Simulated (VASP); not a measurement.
# CdTe (F-43m) in VASP: notebook

Runs on CdTe. Level: LDA. Tasks: single point.

Everything below comes from runs of VASP 6.6.1. Logs are shortened: lines on timing, memory, paths and dates and some standing lists are left out, and cuts for length are marked.

## Step 1: The cell of the first run

Symmetry: F-43m, No. 216, cubic system. The conventional cell has a = 6.597 Å, b = 6.597 Å, c = 6.597 Å, α = 90.00°, β = 90.00°, γ = 90.00°. Cd (site symmetry -43m) has 4 Te at 2.86 Å within 3.8 Å. Within 3.8 Å of Te (site symmetry -43m) lie 4 Cd at 2.86 Å.

## Step 2: Single point, LDA (35.88 Å³/atom)

INCAR

```
SYSTEM = CdTe
  PREC = Accurate
  ENCUT = 500
  EDIFF = 1E-6
  ISMEAR = 0
  SIGMA = 0.02
  LREAL = .FALSE.
  LASPH = .TRUE.
  NELM = 120
  ALGO = Normal
  ISIF = 2
  LWAVE = .FALSE.
  LCHARG = .FALSE.
  GGA = CA
  NBANDS = 16
  GGA_COMPAT = .FALSE.
```

KPOINTS

```
regular mesh
0
G
  10 10 10
  0 0 0
```

POSCAR

```
CdTe
1.0
    0.0000000000      3.2982839845      3.2982839845
    3.2982839845      0.0000000000      3.2982839845
    3.2982839845      3.2982839845      0.0000000000
Cd Te
1 1
Direct
    0.0000000000      0.0000000000      0.0000000000
    0.7500000000      0.7500000000      0.7500000000
```

Potentials or basis: VASP PAW LDA potentials, release 64 (Cd, Te).

The run is started by

```console
cat potpaw_LDA.64/Cd/POTCAR potpaw_LDA.64/Te/POTCAR > POTCAR
mpirun -np 1 vasp_std > vasp.out
```

OUTCAR:

```text
SYSTEM = CdTe
   PREC = Accurate
   ENCUT = 500
   EDIFF = 1E-6
   ISMEAR = 0
   LREAL = .FALSE.
   LASPH = .TRUE.
   NELM = 120
   ISIF = 2
   GGA = CA

 ion  position               nearest neighbor table
   1  0.000  0.000  0.000-   2 2.86   2 2.86   2 2.86   2 2.86
   2  0.750  0.750  0.750-   1 2.86   1 2.86   1 2.86   1 2.86

  LATTYP: Found a face centered cubic cell.
 ALAT       =     6.5965679690

  Lattice vectors:

 A1 = (   0.0000000000,   3.2982839845,   3.2982839845)
 A2 = (   3.2982839845,   0.0000000000,   3.2982839845)
 A3 = (   3.2982839845,   3.2982839845,   0.0000000000)

Analysis of symmetry for initial positions (statically):
=====================================================================
 Subroutine PRICEL returns:
 Original cell was already a primitive cell.

 Routine SETGRP: Setting up the symmetry group for a
 face centered cubic supercell.

 Subroutine GETGRP returns: Found 24 space group operations
 (whereof 24 operations were pure point group operations)
 out of a pool of 48 trial point group operations.

The static configuration has the point symmetry T_d .

Analysis of symmetry for dynamics (positions and initial velocities):
=====================================================================
 Subroutine PRICEL returns:
 Original cell was already a primitive cell.

 Routine SETGRP: Setting up the symmetry group for a
 face centered cubic supercell.

 Subroutine GETGRP returns: Found 24 space group operations
 (whereof 24 operations were pure point group operations)
 out of a pool of 48 trial point group operations.

The dynamic configuration has the point symmetry T_d .

 Subroutine INISYM returns: Found 24 space group operations
 (whereof 24 operations are pure point group operations),
 and found     1 'primitive' translations

----------------------------------------------------------------------------------------

                                     Primitive cell

  volume of cell :      71.7619

  direct lattice vectors                    reciprocal lattice vectors
     0.000000000  3.298283984  3.298283984    -0.151593981  0.151593981  0.151593981
     3.298283984  0.000000000  3.298283984     0.151593981 -0.151593981  0.151593981
     3.298283984  3.298283984  0.000000000     0.151593981  0.151593981 -0.151593981

  length of vectors
     4.664477943  4.664477943  4.664477943     0.262568477  0.262568477  0.262568477

  position of ions in fractional coordinates (direct lattice)
     0.000000000  0.000000000  0.000000000
     0.750000000  0.750000000  0.750000000

  ion indices of the primitive-cell ions
   primitive index   ion index
                 1           1
                 2           2

----------------------------------------------------------------------------------------

 KPOINTS: regular mesh

Automatic generation of k-mesh.
 Grid dimensions read from file:
 generate k-points for:   10   10   10

 Generating k-lattice:

  Cartesian coordinates                     Fractional coordinates (reciprocal lattice)
    -0.015159398  0.015159398  0.015159398     0.100000000  0.000000000  0.000000000
     0.015159398 -0.015159398  0.015159398     0.000000000  0.100000000  0.000000000
     0.015159398  0.015159398 -0.015159398     0.000000000  0.000000000  0.100000000

  Length of vectors
     0.026256848  0.026256848  0.026256848

  Shift w.r.t. Gamma in fractional coordinates (k-lattice)
     0.000000000  0.000000000  0.000000000

 Subroutine IBZKPT returns following result:
 ===========================================

 Found     47 irreducible k-points:

 Following reciprocal coordinates:
            Coordinates               Weight
  0.000000  0.000000  0.000000      1.000000
  0.100000  0.000000  0.000000      8.000000
  0.200000  0.000000  0.000000      8.000000
  0.300000  0.000000  0.000000      8.000000
  0.400000  0.000000  0.000000      8.000000
  0.500000  0.000000  0.000000      4.000000
[... 16 lines left out ...]
  0.300000  0.300000  0.000000      6.000000
  0.400000  0.300000  0.000000     24.000000
 [... further k-points ...]
   k-points           NKPTS =     47   k-points in BZ     NKDIM =     47   number of bands    NBANDS=     16
   number of dos      NEDOS =    301   number of ions     NIONS =      2
   total plane-waves  NPLWV =  46656
   dimension x,y,z NGX =    36 NGY =   36 NGZ =   36
   dimension x,y,z NGXF=    72 NGYF=   72 NGZF=   72
   ions per type =               1   1
   NGX,Y,Z   is equivalent  to a cutoff of  12.83, 12.83, 12.83 a.u.
   NGXF,Y,Z  is equivalent  to a cutoff of  25.66, 25.66, 25.66 a.u.
 SYSTEM =  CdTe
   PREC   = accura    normal or accurate (medium, high low for compatibility)
   ISTART =      0    job   : 0-new  1-cont  2-samecut
   ICHARG =      2    charge: 1-file 2-atom 10-const
   ISPIN  =      1    spin polarized calculation?
   LNONCOLLINEAR =      F non collinear calculations
   LSORBIT =      F    spin-orbit coupling
   LASPH  =      T    aspherical Exc in radial PAW
   ENCUT  =  500.0 eV  36.75 Ry    6.06 a.u.   8.50  8.50  8.50*2*pi/ulx,y,z
   NELM   =    120;   NELMIN=  2; NELMDL= -5     # of ELM steps
   EDIFF  = 0.1E-05   stopping-criterion for ELM
   LREAL  =      F    real-space projection
   EDIFFG = 0.1E-04   stopping-criterion for IOM
   NSW    =      0    number of steps for IOM
   IBRION =     -1    ionic relax: 0-MD 1-quasi-New 2-CG
   NFREE  =      0    steps in history (QN), initial steepest desc. (CG)
   ISIF   =      2    stress and relaxation
   ISYM   =      2    0-nonsym 1-usesym 2-fastsym
   POTIM  = 0.5000    time-step for ionic-motion
   TEBEG  =    0.0;   TEEND  =   0.0 temperature during run
   PSTRESS=    0.0 pullay stress
   NELECT =      18.0000    total number of electrons
   NUPDOWN=      -1.0000    fix difference up-down
   EMIN   =  10.00;   EMAX   =-10.00  energy-range for DOS
   EFERMI =   0.00;   METHOD = LEGACY
   ISMEAR =     0;   SIGMA  =   0.02  broadening in eV -4-tet -1-fermi 0-gaus
   EFERMI_NEDOS =   21; number of points for ismear=-14 and -15
   IALGO  =     38    algorithm
   IMIX   =      4    mixing-type and parameters
     AMIX     =   0.40;   BMIX     =  1.00
     AMIX_MAG =   1.60;   BMIX_MAG =  1.00
  volume/ion in A,a.u.               =      35.88       242.14
  Fermi-wavevector in a.u.,A,eV,Ry     =   1.032447  1.951041 14.503077  1.065946
  Thomas-Fermi vector in A             =   2.166645
   LORBIT       =      0    0 simple, 1 ext, 2 COOP (PROOUT), +10 PAW based schemes
   GGA     = CA    functional components
   LHFCALC =     F    Hartree Fock is set to
   AEXX    =    0.0000 exact exchange contribution
   IVDW    =     0    specifies the selected vdW correction
   LEPSILON=     F    determine dielectric tensor
   LRPA    =     F    only Hartree local field effects (RPA)
 non-spin polarized calculation
 Gauss-broadening in eV      SIGMA  =   0.02
  energy-cutoff  :      500.00
  volume of cell :       71.76
 maximum number of plane-waves:      1849
 NGX is ok and might be reduce to    36

 number of electron      18.0000007 magnetization

 Free energy of the ion-electron system (eV)
  ---------------------------------------------------
  ext. energy  EPLUGINS =         0.00000000
  ---------------------------------------------------
  free energy    TOTEN  =        -5.99463382 eV

  energy without entropy =       -5.99463382  energy(sigma->0) =       -5.99463382

 E-fermi :   1.8133     XC(G=0):  -8.7226

 val. band max:        1.6804923873   @ k =   0.0000   0.0000   0.0000
 cond. band min:       2.0752175184   @ k =   0.0000   0.0000   0.0000
 fundamental gap:      0.3947251310
 Fermi energy:         1.8132973175

 k-point     1 :       0.0000    0.0000    0.0000
  band No.  band energies     occupation
      1      -9.2721      2.00000
      2      -6.4351      2.00000
      3      -6.4351      2.00000
      4      -6.4351      2.00000
      5      -6.2083      2.00000
      6      -6.2083      2.00000
[... 8 lines left out ...]
     15      10.9224      0.00000
     16      10.9224      0.00000

 k-point     2 :       0.1000    0.0000    0.0000
  band No.  band energies     occupation
      1      -9.2380      2.00000
      2      -6.4288      2.00000
      3      -6.4288      2.00000
      4      -6.4086      2.00000
      5      -6.2088      2.00000
      6      -6.2088      2.00000
[... 8 lines left out ...]
     15      10.3612      0.00000
     16      10.3612      0.00000

 k-point     3 :       0.2000    0.0000    0.0000
  band No.  band energies     occupation
      1      -9.1483      2.00000
      2      -6.4131      2.00000
      3      -6.4131      2.00000
      4      -6.3232      2.00000
      5      -6.2092      2.00000
      6      -6.2092      2.00000
[... 8 lines left out ...]
     15       9.9857      0.00000
     16       9.9857      0.00000

 k-point     4 :       0.3000    0.0000    0.0000
  band No.  band energies     occupation
      1      -9.0376      2.00000
      2      -6.3959      2.00000
      3      -6.3959      2.00000
      4      -6.2072      2.00000
      5      -6.2072      2.00000
      6      -6.1734      2.00000
[... 8 lines left out ...]
     15      10.2062      0.00000
     16      10.2062      0.00000
[... 324 lines left out ...]
 k-point    22 :      -0.2000    0.2000    0.0000
  band No.  band energies     occupation
      1      -9.0005      2.00000
      2      -6.3875      2.00000
      3      -6.3771      2.00000
      4      -6.2176      2.00000
      5      -6.2171      2.00000
      6      -6.1177      2.00000
[... 8 lines left out ...]
     15      10.9446      0.00000
     16      11.6055      0.00000

 k-point    23 :       0.3000    0.3000    0.0000
  band No.  band energies     occupation
      1      -8.9627      2.00000
      2      -6.3464      2.00000
      3      -6.3464      2.00000
      4      -6.2804      2.00000
      5      -6.1909      2.00000
      6      -6.1033      2.00000
[... 8 lines left out ...]
     15      11.6620      0.00000
     16      12.7294      0.00000

 k-point    24 :       0.4000    0.3000    0.0000
  band No.  band energies     occupation
      1      -8.8943      2.00000
      2      -6.3358      2.00000
      3      -6.3289      2.00000
      4      -6.2724      2.00000
      5      -6.1885      2.00000
      6      -5.9787      2.00000
[... 8 lines left out ...]
     15      12.0326      0.00000
     16      12.9514      0.00000

 [... further k-points ...]

------------------------ aborting loop because EDIFF is reached ----------------------------------------

  FORCE on cell =-STRESS in cart. coord.  units (eV):
  Direction    XX          YY          ZZ          XY          YZ          ZX
  --------------------------------------------------------------------------------------
  -------------------------------------------------------------------------------------
  Total       -1.3733903     -1.3733903     -1.3733903     -0.0000000      0.0000000      0.0000000
  in kB      -30.6627015    -30.6627015    -30.6627015     -0.0000000      0.0000000      0.0000000
  external PRESSURE =     -30.6627015 kB  Pullay stress =       0.0000000 kB

 VOLUME and BASIS-vectors are now :
 -----------------------------------------------------------------------------
  energy-cutoff  :      500.00
  volume of cell :       71.76
      direct lattice vectors                 reciprocal lattice vectors
     0.000000000  3.298283984  3.298283984    -0.151593981  0.151593981  0.151593981
     3.298283984  0.000000000  3.298283984     0.151593981 -0.151593981  0.151593981
     3.298283984  3.298283984  0.000000000     0.151593981  0.151593981 -0.151593981

 POSITION                                       TOTAL-FORCE (eV/Angst)
 -----------------------------------------------------------------------------------
      0.00000      0.00000      0.00000        -0.000000     -0.000000     -0.000000
      4.94743      4.94743      4.94743         0.000000      0.000000      0.000000
 -----------------------------------------------------------------------------------
    total drift:                               -0.000000     -0.000000      0.000000

  FREE ENERGIE OF THE ION-ELECTRON SYSTEM (eV)
  ---------------------------------------------------
  free  energy   TOTEN  =        -5.9946338152 eV

  energy  without entropy=       -5.9946338152  energy(sigma->0) =       -5.99463382
```

It took 67 s on 1 thread of Intel Xeon 8481C, shared host; peak memory 0.2 GiB.

Results:

```yaml
Free_energy: -5.9946 eV
Pressure: -3.1 GPa
Band_gap_on_the_k_mesh: 0.39 eV
```

Levels at points of the mesh, in eV from the valence-band top:
```
           k point  band 5  band 6  band 7  band 8  band 9  band 10  band 11  band 12  band 13  band 14
(0.00, 0.00, 0.00)   -7.89   -7.89    0.00    0.00    0.00     0.39     4.53     4.53     4.53     7.14
(0.50, 0.00, 0.00)   -7.88   -7.59   -4.21   -0.71   -0.71     1.60     5.11     5.11     6.80     8.25
(0.50, 0.50, 0.00)   -7.86   -7.47   -4.13   -1.72   -1.72     2.55     2.55     8.35     8.71     8.71
```

Caveat: the cell stands under tension; semilocal functionals underestimate gaps, and a narrow one can read as zero; spin-orbit coupling is left out, which moves the levels of the heavy elements.

## Step 3: Single point, LDA (30.94 Å³/atom)

This run uses another cell than the first one, of 30.94 Å³/atom.

INCAR

```
  PREC = Accurate
  ENCUT = 500
  EDIFF = 1E-6
  ISMEAR = 0
  SIGMA = 0.02
  LREAL = F
  LASPH = T
  NELM = 120
  ALGO = Normal
  ISIF = 2
  LWAVE = F
  LCHARG = F
  GGA = CA
  NBANDS = 16
  GGA_COMPAT = F
```

KPOINTS

```
Automatic mesh
0
Gamma
  10 10 10
```

POSCAR

```
CdTe
1.0
    0.0000000000      3.1394615214      3.1394615214
    3.1394615214      0.0000000000      3.1394615214
    3.1394615214      3.1394615214      0.0000000000
Cd Te
1 1
Direct
    0.0000000000      0.0000000000      0.0000000000
    0.7500000000      0.7500000000      0.7500000000
```

Potentials or basis: VASP PAW LDA potentials, release 64 (Cd, Te).

The run is started by

```console
cat potpaw_LDA.64/Cd/POTCAR potpaw_LDA.64/Te/POTCAR > POTCAR
mpirun -np 1 vasp_std > vasp.out
```

Wall time 21 s (1 thread of Intel Xeon 8481C, shared host); peak memory 0.18 GiB.

Results (log left out):

- Free energy: -6.0063 eV
- Pressure: 3.6 GPa
- Band gap on the k mesh: 0.85 eV

Levels at points of the mesh, in eV from the valence-band top:
| k point | band 6 | band 7 | band 8 | band 9 | band 10 | band 11 | band 12 | band 13 |
| --- | --- | --- | --- | --- | --- | --- | --- | --- |
| (0.00, 0.00, 0.00) | -8.33 | 0.00 | 0.00 | 0.00 | 0.85 | 4.42 | 4.42 | 4.42 |
| (0.50, 0.00, 0.00) | -7.91 | -5.08 | -0.94 | -0.94 | 1.75 | 5.05 | 5.05 | 6.88 |
| (0.50, 0.50, 0.00) | -7.73 | -4.86 | -2.24 | -2.24 | 2.22 | 2.50 | 9.19 | 9.47 |

Caveat: the cell stands under pressure; spin-orbit coupling is left out, which moves the levels of the heavy elements.

## Step 4: Single point, LDA (31.93 Å³/atom)

This run uses another cell than the first one, of 31.93 Å³/atom.

INCAR

```
ALGO = Normal
EDIFF = 1E-6
ENCUT = 500
GGA = CA
GGA_COMPAT = False
ISIF = 2
ISMEAR = 0
LASPH = True
LCHARG = True
LELF = True
LREAL = False
LVHAR = True
LWAVE = False
NBANDS = 16
NELM = 120
PREC = Accurate
SIGMA = 0.02
```

KPOINTS

```
k-points
0
Gamma
  10 10 10
```

POSCAR

```
CdTe
1.0
    0.0000000000      3.1725109135      3.1725109135
    3.1725109135      0.0000000000      3.1725109135
    3.1725109135      3.1725109135      0.0000000000
Cd Te
1 1
Direct
    0.0000000000      0.0000000000      0.0000000000
    0.7500000000      0.7500000000      0.7500000000
```

The run is started by

```console
cat potpaw_LDA.64/Cd/POTCAR potpaw_LDA.64/Te/POTCAR > POTCAR
mpirun -np 1 vasp_std > vasp.out
```

It took 40 s on 1 thread of Intel Xeon 8481C, shared host; peak memory 0.2 GiB.

Results (log left out):

| Property | Result |
| --- | --- |
| Free energy | -6.0395 eV |
| Pressure | 1.8 GPa |
| Band gap on the k mesh | 0.75 eV |

Levels at points of the mesh, in eV from the valence-band top:
```
           k point  band 6  band 7  band 8  band 9  band 10  band 11  band 12  band 13
(0.00, 0.00, 0.00)   -8.22    0.00    0.00    0.00     0.75     4.45     4.45     4.45
(0.50, 0.00, 0.00)   -7.82   -4.88   -0.89   -0.89     1.72     5.07     5.07     6.89
(0.50, 0.50, 0.00)   -7.66   -4.70   -2.12   -2.12     2.30     2.53     9.00     9.31
```

Caveat: semilocal functionals underestimate gaps, and a narrow one can read as zero; spin-orbit coupling is left out, which moves the levels of the heavy elements.

## Step 5: Summary

| cell | gap on the mesh (eV) | pressure (GPa) |
| --- | --- | --- |
| a = 4.664 Å, angles 60.0°, 2 atoms | 0.39 | -3.1 |
| a = 4.440 Å, angles 60.0°, 2 atoms | 0.85 | 3.6 |
| a = 4.487 Å, angles 60.0°, 2 atoms | 0.75 | 1.8 |

Alike in all rows: task single point; level LDA; potentials or basis VASP PAW LDA potentials, release 64 (Cd, Te); no spin polarisation; k mesh 10 × 10 × 10; cutoff (eV) 500; smearing gaussian 0.02 eV.

Caveats: spin-orbit coupling is left out, which moves the levels of the heavy elements; semilocal functionals underestimate gaps, and a narrow one can read as zero (at least some runs); the cell stands under tension (at least some runs); the cell stands under pressure (at least some runs).

Absolute energies hang on the potentials; compare differences alone.
